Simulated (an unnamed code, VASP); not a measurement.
## Si7Ge: VASP beside the unnamed code

POSCAR

```
Si7Ge
1.0
    5.4684062974      0.0000000000      0.0000000000
    0.0000000000      5.4684062974      0.0000000000
    0.0000000000      0.0000000000      5.4684062974
Si Ge
7 1
Direct
    0.2524916687      0.2524916687      0.2524916687
    0.0000000000      0.5000000000      0.5000000000
    0.5000000000      0.5000000000      0.0000000000
    0.5000000000      0.0000000000      0.5000000000
    0.7475083313      0.2524916687      0.7475083313
    0.7475083313      0.7475083313      0.2524916687
    0.2524916687      0.7475083313      0.7475083313
    0.0000000000      0.0000000000      0.0000000000
```

The input INCAR.step1:

```
SYSTEM = Si7Ge
PREC     = Accurate       ! precision mode
ENCUT    = 520            ! plane-wave cutoff, eV
ISMEAR   = 0              ! smearing method
SIGMA    = 0.01           ! smearing width, eV
LREAL    = .FALSE.        ! projectors in reciprocal space
LASPH    = .TRUE.         ! aspherical terms in the spheres
NELM     = 100            ! most SCF steps
NBANDS   = 31             ! bands
GGA      = PE             ! functional
ALGO     = Normal         ! electronic algorithm
EDIFF    = 1E-4           ! SCF threshold, eV
LWAVE    = .TRUE.         ! write WAVECAR
LCHARG   = .FALSE.        ! write CHGCAR
```

File INCAR.step2:

```
SYSTEM = Si7Ge
PREC     = Accurate       ! precision mode
ENCUT    = 520            ! plane-wave cutoff, eV
EDIFF    = 1E-6           ! SCF threshold, eV
ISMEAR   = 0              ! smearing method
SIGMA    = 0.01           ! smearing width, eV
LREAL    = .FALSE.        ! projectors in reciprocal space
LASPH    = .TRUE.         ! aspherical terms in the spheres
NELM     = 100            ! most SCF steps
ALGO     = Normal         ! electronic algorithm
ISIF     = 2              ! what is computed and relaxed
LWAVE    = .FALSE.        ! write WAVECAR
LCHARG   = .FALSE.        ! write CHGCAR
METAGGA  = R2SCAN         ! meta-GGA
LMIXTAU  = .TRUE.       
NBANDS   = 31             ! bands
ISTART   = 1
```

File KPOINTS:

```
Automatic mesh
0
G
  6 6 6
  0 0 0
```

Input for the unnamed code:

```yaml
crystal:
  lattice:
    - [5.4684062974, 0.0, 0.0]
    - [0.0, 5.4684062974, 0.0]
    - [0.0, 0.0, 5.4684062974]
  atoms:
    - { symbol: Si, position: [0.2524916687, 0.2524916687, 0.2524916687] }
    - { symbol: Si, position: [0.0, 0.5, 0.5] }
    - { symbol: Si, position: [0.5, 0.5, 0.0] }
    - { symbol: Si, position: [0.5, 0.0, 0.5] }
    - { symbol: Si, position: [0.7475083313, 0.2524916687, 0.7475083313] }
    - { symbol: Si, position: [0.7475083313, 0.7475083313, 0.2524916687] }
    - { symbol: Si, position: [0.2524916687, 0.7475083313, 0.7475083313] }
    - { symbol: Ge, position: [0.0, 0.0, 0.0] }
kpoints:
  mp_grid: { grid: [6, 6, 6] }
  band_path:
    path: [[0.0, 0.0, 0.0], [0.0, 0.5, 0.0], [0.5, 0.5, 0.0], [0.5, 0.5, 0.5]]
    npoints: 1
hamiltonian:
  xc: r2scan
scf:
  occupations: { method: fixed }
  n_extra_bands: 6
output:
  forces: true
  stress: true
  eigenvalues: true
```

Alike in both runs: task single point; functional r2SCAN; k mesh 6 × 6 × 6; no spin polarisation.

|  | VASP | unnamed code |
| --- | --- | --- |
| version | VASP 6.6.1 | unnamed code |
| potentials or method | VASP PAW PBE potentials, release 64 (Si, Ge_d) | plane waves, PAW |
| plane-wave cutoff (eV) | 520 | 500 |
| occupations | gaussian, width 0.01 eV | fixed |
| valence electrons in the cell | 42 | 42 |

|  | VASP | unnamed code | unnamed code less VASP |
| --- | --- | --- | --- |
| gap on the k mesh at the Fermi level (eV) | 0.60 | 0.59 | -0.011 |
| pressure (GPa) | -0.2 | 0.0 | +0.19 |
| rms of the force components (eV/Å) | 0.004 | 0.003 | -0.0006 |

VASP's potentials were made for PBE, not for r2SCAN. Atom by atom the forces differ by 0.007 eV/Å (rms over components).

Time and hardware:

|  | VASP | unnamed code |
| --- | --- | --- |
| wall time | not given | 15 s |
| run on | 1 core | 2 threads |
| processor | AMD EPYC 9R45 (Zen 5) | Arm Neoverse V2 |
| launch command | `mpirun -np 1 vasp_std > vasp.out` | `dft run input.yaml --threads 2 --pin off --max-ram 3686MiB --backend cpu --events-out ev --progress --plain --runs-dir out` |

Each time is that of a single run on a shared host, so it is rough. A run may also have computed things that aren't shown. The unnamed code was a development build.
